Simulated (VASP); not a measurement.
Wanted: the native input for a VASP 6.6.1 run.

```
Task                   : single point
Functional             : r2SCAN
Potentials or basis    : VASP PAW PBE potentials, release 64 (Sn_d, Se)
Cutoff                 : 520 eV
k mesh                 : 4 × 4 × 4
Occupations            : fermi-dirac, width 0.086 eV
Spin                   : no spin polarisation
Dipole correction      : no
Further INCAR settings : ALGO = Normal; EDIFF = 1e-06; NBANDS = 20
```

Crystal: SnSe2.

```
CELL_PARAMETERS angstrom
1.89501 1.09409 6.02691
-1.89501 1.09409 6.02691
0.00000 -2.18817 6.02691
ATOMIC_POSITIONS crystal
Sn 0.98682 0.03568 0.97420
Se 0.51079 0.32839 0.44728
Se 0.17557 0.28453 0.25806
```

One way to write it, as run:

POSCAR

```
SnSe2
1.0
    1.8950116506      1.0940854866      6.0269119705
   -1.8950116506      1.0940854866      6.0269119705
    0.0000000000     -2.1881709732      6.0269119705
Sn Se
1 2
Direct
   -0.0131762023      0.0356757401     -0.0258035515
    0.5107852764      0.3283885086      0.4472780559
    0.1755728025      0.2845346655      0.2580611433
```

INCAR.step1

```
ALGO     = Normal         # electronic algorithm
EDIFF    = 1E-4           # SCF threshold, eV
ENCUT    = 520            # plane-wave cutoff, eV
GGA      = PE             # functional
ISMEAR   = -1             # smearing method
LASPH    = T              # aspherical terms in the spheres
LCHARG   = F              # write CHGCAR
LREAL    = F              # projectors in reciprocal space
LWAVE    = T              # write WAVECAR
NBANDS   = 20             # bands
NELM     = 100            # most SCF steps
PREC     = Accurate       # precision mode
SIGMA    = 0.086          # smearing width, eV
```

INCAR.step2

```
ALGO     = Normal         # electronic algorithm
EDIFF    = 1E-6           # SCF threshold, eV
ENCUT    = 520            # plane-wave cutoff, eV
ISIF     = 2              # what is computed and relaxed
ISMEAR   = -1             # smearing method
ISTART   = 1            
LASPH    = T              # aspherical terms in the spheres
LCHARG   = F              # write CHGCAR
LMIXTAU  = T            
LREAL    = F              # projectors in reciprocal space
LWAVE    = F              # write WAVECAR
METAGGA  = R2SCAN         # meta-GGA
NBANDS   = 20             # bands
NELM     = 100            # most SCF steps
PREC     = Accurate       # precision mode
SIGMA    = 0.086          # smearing width, eV
```

KPOINTS

```
k-points
0
Gamma
  4 4 4
```

Potentials or basis: VASP PAW PBE potentials, release 64 (Sn_d, Se).

The run is started by

```sh
$ cat potpaw_PBE.64/Sn_d/POTCAR potpaw_PBE.64/Se/POTCAR > POTCAR
$ cp INCAR.step1 INCAR
$ mpirun -np 1 vasp_std > vasp.out
$ cp INCAR.step2 INCAR
$ mpirun -np 1 vasp_std > vasp.out
```

Results of the run:

The pressure is 3.2 GPa, the largest force is 0.764 eV/Å and the band gap on the k mesh is zero (bands 13 and 14 overlap by 0.15 eV).

Caveat: the k points lie up to 0.49 Å⁻¹ apart; the atoms stand as in a frame of molecular dynamics; semilocal functionals underestimate gaps, and a narrow one can read as zero; the PAW data sets were made with another functional, which shifts forces and pressure a little; spin-orbit coupling is left out, which moves the levels of the heavy elements.

Wall time 13 min on 1 thread of Intel Xeon 8259CL, with other jobs on the host, peak memory 0.37 GiB.
